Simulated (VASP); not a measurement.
# Ag (P6_3/mmc) in VASP: a series of runs

The runs below take Ag through single point, with PBE.

All numbers are computed with VASP 6.6.1; they aren't measurements. Logs are shortened: lines on timing, memory, paths and dates and some standing lists are left out, and cuts for length are marked.

## Step 1: The cell of the first run

It takes space group P6_3/mmc (No. 194, hexagonal). Conventional cell: a = 2.930 Å, b = 2.930 Å, c = 4.790 Å, α = 90.00°, β = 90.00°, γ = 120.00°. Ag (site symmetry -6m2) has 12 Ag at 2.93 Å within 3.9 Å.

This isn't the form of Ag at room conditions, which is fcc.

## Step 2: Single point, PBE

The input, INCAR:

```
SYSTEM = Ag
ALGO     = Fast           ! electronic algorithm
EDIFF    = 1E-6           ! SCF threshold, eV
ENCUT    = 520            ! plane-wave cutoff, eV
GGA      = PE             ! functional
ISIF     = 2              ! what is computed and relaxed
ISMEAR   = 0              ! smearing method
LASPH    = .TRUE.         ! aspherical terms in the spheres
LCHARG   = .FALSE.        ! write CHGCAR
LREAL    = .FALSE.        ! projectors in reciprocal space
LWAVE    = .FALSE.        ! write WAVECAR
NBANDS   = 18             ! bands
NELM     = 100            ! most SCF steps
PREC     = Accurate       ! precision mode
SIGMA    = 0.15           ! smearing width, eV
```

The input, KPOINTS:

```
k-points
0
G
  18 18 10
  0 0 0
```

The input, POSCAR:

```
Ag
1.0
    2.9299980804      0.0000000000      0.0000000000
   -1.4649990402      2.5374527707      0.0000000000
    0.0000000000      0.0000000000      4.7900000000
Ag
2
Direct
    0.3333333333      0.6666666667      0.2500000000
    0.6666666667      0.3333333333      0.7500000000
```

Potentials or basis: VASP PAW PBE potentials, release 64 (Ag).

Command:

```
$ cat potpaw_PBE.64/Ag/POTCAR > POTCAR
$ mpirun -np 1 vasp_std > vasp.out
```

OUTCAR:

```text
SYSTEM = Ag
   EDIFF = 1E-6
   ENCUT = 520
   GGA = PE
   ISIF = 2
   ISMEAR = 0
   LASPH = .TRUE.
   LREAL = .FALSE.
   NELM = 100
   PREC = Accurate

 ion  position               nearest neighbor table
   1  0.333  0.667  0.250-   2 2.93   2 2.93   2 2.93   2 2.93   2 2.93   2 2.93
   2  0.667  0.333  0.750-   1 2.93   1 2.93   1 2.93   1 2.93   1 2.93   1 2.93

  LATTYP: Found a hexagonal cell.
 ALAT       =     2.9299980804
 C/A-ratio  =     1.6348133577

  Lattice vectors:

 A1 = (   2.9299980804,   0.0000000000,   0.0000000000)
 A2 = (  -1.4649990402,   2.5374527707,   0.0000000000)
 A3 = (   0.0000000000,   0.0000000000,   4.7900000000)

Analysis of symmetry for initial positions (statically):
=====================================================================
 Subroutine PRICEL returns:
 Original cell was already a primitive cell.

 Routine SETGRP: Setting up the symmetry group for a
 hexagonal supercell.

 Subroutine GETGRP returns: Found 24 space group operations
 (whereof 12 operations were pure point group operations)
 out of a pool of 24 trial point group operations.

The static configuration has the point symmetry D_3d.
 The point group associated with its full space group is D_6h.

Analysis of symmetry for dynamics (positions and initial velocities):
=====================================================================
 Subroutine PRICEL returns:
 Original cell was already a primitive cell.

 Routine SETGRP: Setting up the symmetry group for a
 hexagonal supercell.

 Subroutine GETGRP returns: Found 24 space group operations
 (whereof 12 operations were pure point group operations)
 out of a pool of 24 trial point group operations.

The dynamic configuration has the point symmetry D_3d.
 The point group associated with its full space group is D_6h.

 Subroutine INISYM returns: Found 24 space group operations
 (whereof 12 operations are pure point group operations),
 and found     1 'primitive' translations

----------------------------------------------------------------------------------------

                                     Primitive cell

  volume of cell :      35.6124

  direct lattice vectors                    reciprocal lattice vectors
     2.929998080  0.000000000  0.000000000     0.341297152  0.197048003  0.000000000
    -1.464999040  2.537452771  0.000000000     0.000000000  0.394096005  0.000000000
     0.000000000  0.000000000  4.790000000     0.000000000  0.000000000  0.208768267

  length of vectors
     2.929998080  2.929998080  4.790000000     0.394096005  0.394096005  0.208768267

  position of ions in fractional coordinates (direct lattice)
     0.333333333  0.666666667  0.250000000
     0.666666667  0.333333333  0.750000000

  ion indices of the primitive-cell ions
   primitive index   ion index
                 1           1
                 2           2

----------------------------------------------------------------------------------------

 KPOINTS: k-points

Automatic generation of k-mesh.
 Grid dimensions read from file:
 generate k-points for:   18   18   10

 Generating k-lattice:

  Cartesian coordinates                     Fractional coordinates (reciprocal lattice)
     0.018960953  0.010947111  0.000000000     0.055555556  0.000000000  0.000000000
     0.000000000  0.021894223  0.000000000     0.000000000  0.055555556  0.000000000
     0.000000000  0.000000000  0.020876827     0.000000000  0.000000000  0.100000000

  Length of vectors
     0.021894223  0.021894223  0.020876827

  Shift w.r.t. Gamma in fractional coordinates (k-lattice)
     0.000000000  0.000000000  0.000000000

 Subroutine IBZKPT returns following result:
 ===========================================

 Found    222 irreducible k-points:

 Following reciprocal coordinates:
            Coordinates               Weight
  0.000000  0.000000  0.000000      1.000000
  0.055556  0.000000  0.000000      6.000000
  0.111111  0.000000  0.000000      6.000000
  0.166667  0.000000  0.000000      6.000000
  0.222222  0.000000  0.000000      6.000000
  0.277778  0.000000  0.000000      6.000000
[... 16 lines left out ...]
  0.333333  0.111111  0.000000     12.000000
  0.388889  0.111111  0.000000     12.000000
 [... further k-points ...]
   k-points           NKPTS =    222   k-points in BZ     NKDIM =    222   number of bands    NBANDS=     18
   number of dos      NEDOS =    301   number of ions     NIONS =      2
   total plane-waves  NPLWV =  20736
   dimension x,y,z NGX =    24 NGY =   24 NGZ =   36
   dimension x,y,z NGXF=    48 NGYF=   48 NGZF=   72
   ions per type =               2
   NGX,Y,Z   is equivalent  to a cutoff of  13.62, 13.62, 12.49 a.u.
   NGXF,Y,Z  is equivalent  to a cutoff of  27.23, 27.23, 24.99 a.u.
 SYSTEM =  Ag
   PREC   = accura    normal or accurate (medium, high low for compatibility)
   ISTART =      0    job   : 0-new  1-cont  2-samecut
   ICHARG =      2    charge: 1-file 2-atom 10-const
   ISPIN  =      1    spin polarized calculation?
   LNONCOLLINEAR =      F non collinear calculations
   LSORBIT =      F    spin-orbit coupling
   LASPH  =      T    aspherical Exc in radial PAW
   ENCUT  =  520.0 eV  38.22 Ry    6.18 a.u.   5.45  5.45  8.91*2*pi/ulx,y,z
   NELM   =    100;   NELMIN=  2; NELMDL= -5     # of ELM steps
   EDIFF  = 0.1E-05   stopping-criterion for ELM
   LREAL  =      F    real-space projection
[... 7 lines left out ...]
   TEBEG  =    0.0;   TEEND  =   0.0 temperature during run
   PSTRESS=    0.0 pullay stress
   NELECT =      22.0000    total number of electrons
   NUPDOWN=      -1.0000    fix difference up-down
   EMIN   =  10.00;   EMAX   =-10.00  energy-range for DOS
   EFERMI =   0.00;   METHOD = LEGACY
   ISMEAR =     0;   SIGMA  =   0.15  broadening in eV -4-tet -1-fermi 0-gaus
   EFERMI_NEDOS =   21; number of points for ismear=-14 and -15
   IALGO  =     68    algorithm
   IMIX   =      4    mixing-type and parameters
     AMIX     =   0.40;   BMIX     =  1.00
     AMIX_MAG =   1.60;   BMIX_MAG =  1.00
  volume/ion in A,a.u.               =      17.81       120.16
  Fermi-wavevector in a.u.,A,eV,Ry     =   1.394276  2.634800 26.449806  1.944006
  Thomas-Fermi vector in A             =   2.517841
   LORBIT       =      0    0 simple, 1 ext, 2 COOP (PROOUT), +10 PAW based schemes
   GGA     = PE    functional components
   LHFCALC =     F    Hartree Fock is set to
   AEXX    =    0.0000 exact exchange contribution
   IVDW    =     0    specifies the selected vdW correction
   LEPSILON=     F    determine dielectric tensor
   LRPA    =     F    only Hartree local field effects (RPA)
 non-spin polarized calculation
 RMM-DIIS sequential band-by-band and
 Gauss-broadening in eV      SIGMA  =   0.15
  energy-cutoff  :      520.00
  volume of cell :       35.61
 maximum number of plane-waves:       990
 NGX is ok and might be reduce to    24

 number of electron      22.0000005 magnetization

 Free energy of the ion-electron system (eV)
  ---------------------------------------------------
  ext. energy  EPLUGINS =         0.00000000
  ---------------------------------------------------
  free energy    TOTEN  =        -5.42963558 eV

  energy without entropy =       -5.42146587  energy(sigma->0) =       -5.42555073

 E-fermi :   7.8372     XC(G=0): -11.9513

 val. band max:        7.8365802901   @ k =   0.1111   0.0000   0.1000
 cond. band min:       7.8677199038   @ k =   0.3333   0.0556   0.4000
 fundamental gap:      0.0311396137
 Fermi energy:         7.8372199087

 k-point     1 :       0.0000    0.0000    0.0000
  band No.  band energies     occupation
      1       0.3874      2.00000
      2       1.7076      2.00000
      3       3.1802      2.00000
      4       3.2733      2.00000
      5       3.2733      2.00000
      6       3.4924      2.00000
[... 10 lines left out ...]
     17      25.6267      0.00000
     18      25.6267      0.00000

 k-point     2 :       0.0556    0.0000    0.0000
  band No.  band energies     occupation
      1       0.4705      2.00000
      2       1.7554      2.00000
      3       3.1248      2.00000
      4       3.3159      2.00000
      5       3.3257      2.00000
      6       3.4760      2.00000
[... 10 lines left out ...]
     17      25.3157      0.00000
     18      26.0623      0.00000

 k-point     3 :       0.1111    0.0000    0.0000
  band No.  band energies     occupation
      1       0.7128      2.00000
      2       1.8856      2.00000
      3       3.0272      2.00000
      4       3.3888      2.00000
      5       3.4405      2.00000
      6       3.4745      2.00000
[... 10 lines left out ...]
     17      25.5252      0.00000
     18      26.5033      0.00000

 k-point     4 :       0.1667    0.0000    0.0000
  band No.  band energies     occupation
      1       1.0878      2.00000
      2       2.0499      2.00000
      3       2.9403      2.00000
      4       3.3456      2.00000
      5       3.3985      2.00000
      6       3.6301      2.00000
[... 10 lines left out ...]
     17      25.1891      0.00000
     18      25.7354      0.00000

 k-point     5 :       0.2222    0.0000    0.0000
  band No.  band energies     occupation
      1       1.5270      2.00000
      2       2.1499      2.00000
      3       2.9544      2.00000
      4       3.0675      2.00000
      5       3.3177      2.00000
      6       3.5225      2.00000
[... 10 lines left out ...]
     17      23.8096      0.00000
     18      25.4322      0.00000

 k-point     6 :       0.2778    0.0000    0.0000
  band No.  band energies     occupation
      1       1.8798      2.00000
      2       2.1256      2.00000
      3       2.7431      2.00000
      4       3.1592      2.00000
      5       3.3632      2.00000
      6       3.4159      2.00000
[... 10 lines left out ...]
     17      22.7517      0.00000
     18      24.4451      0.00000

 k-point     7 :       0.3333    0.0000    0.0000
  band No.  band energies     occupation
      1       1.9543      2.00000
      2       2.1108      2.00000
      3       2.4706      2.00000
      4       3.3221      2.00000
      5       3.4489      2.00000
      6       3.5283      2.00000
[... 10 lines left out ...]
     17      20.8928      0.00000
     18      24.3957      0.00000

 k-point     8 :       0.3889    0.0000    0.0000
  band No.  band energies     occupation
      1       1.8669      2.00000
      2       2.1187      2.00000
      3       2.2685      2.00000
      4       3.2492      2.00000
      5       3.5614      2.00000
      6       3.5720      2.00000
[... 10 lines left out ...]
     17      19.5634      0.00000
     18      23.8972      0.00000
[... 229 lines left out ...]
     17      25.4714      0.00000
     18      25.4787      0.00000

 k-point    20 :       0.1667    0.1111    0.0000
  band No.  band energies     occupation
      1       1.7343      2.00000
      2       2.2816      2.00000
      3       2.7761      2.00000
      4       2.9990      2.00000
      5       3.3405      2.00000
      6       3.3747      2.00000
[... 10 lines left out ...]
     17      24.7320      0.00000
     18      24.7701      0.00000

 k-point    21 :       0.2222    0.1111    0.0000
  band No.  band energies     occupation
      1       2.0905      2.00000
      2       2.2646      2.00000
      3       2.7042      2.00000
      4       2.9092      2.00000
      5       3.2843      2.00000
      6       3.3859      2.00000
[... 10 lines left out ...]
     17      22.9518      0.00000
     18      24.0218      0.00000

 k-point    22 :       0.2778    0.1111    0.0000
  band No.  band energies     occupation
      1       2.1402      2.00000
      2       2.2547      2.00000
      3       2.4566      2.00000
      4       3.2186      2.00000
      5       3.2291      2.00000
      6       3.4923      2.00000
[... 10 lines left out ...]
     17      21.0792      0.00000
     18      23.4212      0.00000

 k-point    23 :       0.3333    0.1111    0.0000
  band No.  band energies     occupation
      1       2.0324      2.00000
      2       2.2692      2.00000
      3       2.2724      2.00000
      4       3.1791      2.00000
      5       3.5390      2.00000
      6       3.5654      2.00000
[... 10 lines left out ...]
     17      19.7149      0.00000
     18      22.9897      0.00000

 k-point    24 :       0.3889    0.1111    0.0000
  band No.  band energies     occupation
      1       1.9572      2.00000
      2       2.1594      2.00000
      3       2.2523      2.00000
      4       3.1620      2.00000
      5       3.4922      2.00000
      6       3.6707      2.00000
[... 10 lines left out ...]
     17      18.6024      0.00000
     18      22.7299      0.00000

 [... further k-points ...]

------------------------ aborting loop because EDIFF is reached ----------------------------------------

  FORCE on cell =-STRESS in cart. coord.  units (eV):
  Direction    XX          YY          ZZ          XY          YZ          ZX
  --------------------------------------------------------------------------------------
  -------------------------------------------------------------------------------------
  Total        0.0748231      0.0748231      0.1052713      0.0000000     -0.0000000      0.0000000
  in kB        3.3662441      3.3662441      4.7360874      0.0000000     -0.0000000      0.0000000
  external PRESSURE =       3.8228586 kB  Pullay stress =       0.0000000 kB

 VOLUME and BASIS-vectors are now :
 -----------------------------------------------------------------------------
  energy-cutoff  :      520.00
  volume of cell :       35.61
      direct lattice vectors                 reciprocal lattice vectors
     2.929998080  0.000000000  0.000000000     0.341297152  0.197048003  0.000000000
    -1.464999040  2.537452771  0.000000000     0.000000000  0.394096005  0.000000000
     0.000000000  0.000000000  4.790000000     0.000000000  0.000000000  0.208768267

 POSITION                                       TOTAL-FORCE (eV/Angst)
 -----------------------------------------------------------------------------------
     -0.00000      1.69164      1.19750         0.000000      0.000000      0.000000
      1.46500      0.84582      3.59250        -0.000000     -0.000000      0.000000
 -----------------------------------------------------------------------------------
    total drift:                               -0.000000      0.000000     -0.000000

  FREE ENERGIE OF THE ION-ELECTRON SYSTEM (eV)
  ---------------------------------------------------
  free  energy   TOTEN  =        -5.4296355786 eV

  energy  without entropy=       -5.4214658723  energy(sigma->0) =       -5.42555073
```

Run time: 1.7 min. Hardware: 1 thread of Intel Xeon Platinum 8259CL at 2.50GHz (Skylake/Cascade Lake), shared host; peak memory 0.24 GiB.

What came out:

```yaml
Free_energy: -5.4296 eV
Pressure: 0.4 GPa
Band_gap_on_the_k_mesh: zero (bands 11 and 12 overlap by 7.36 eV)
```

Stress tensor (GPa, compression positive):
```
0.34 0.00 0.00
0.00 0.34 0.00
0.00 0.00 0.47
```

Levels at points of the mesh, in eV from the Fermi level:
| k point | band 8 | band 9 | band 10 | band 11 | band 12 | band 13 | band 14 | band 15 |
| --- | --- | --- | --- | --- | --- | --- | --- | --- |
| (0.00, 0.00, 0.00) | -4.02 | -4.02 | -3.08 | -3.08 | -0.28 | 3.35 | 15.54 | 17.39 |
| (0.50, 0.00, 0.00) | -2.96 | -2.91 | -2.83 | 0.13 | 1.46 | 6.70 | 6.97 | 9.02 |
| (0.00, 0.00, 0.50) | -4.38 | -3.37 | -3.37 | -3.37 | -3.37 | 10.81 | 10.81 | 15.89 |
| (0.50, 0.00, 0.50) | -3.12 | -2.88 | -2.88 | 0.82 | 0.82 | 4.35 | 4.35 | 13.29 |

(Part 1 of 2 ends here.)

The gap in the log of VASP goes by the Fermi energy; the results here count the filled bands.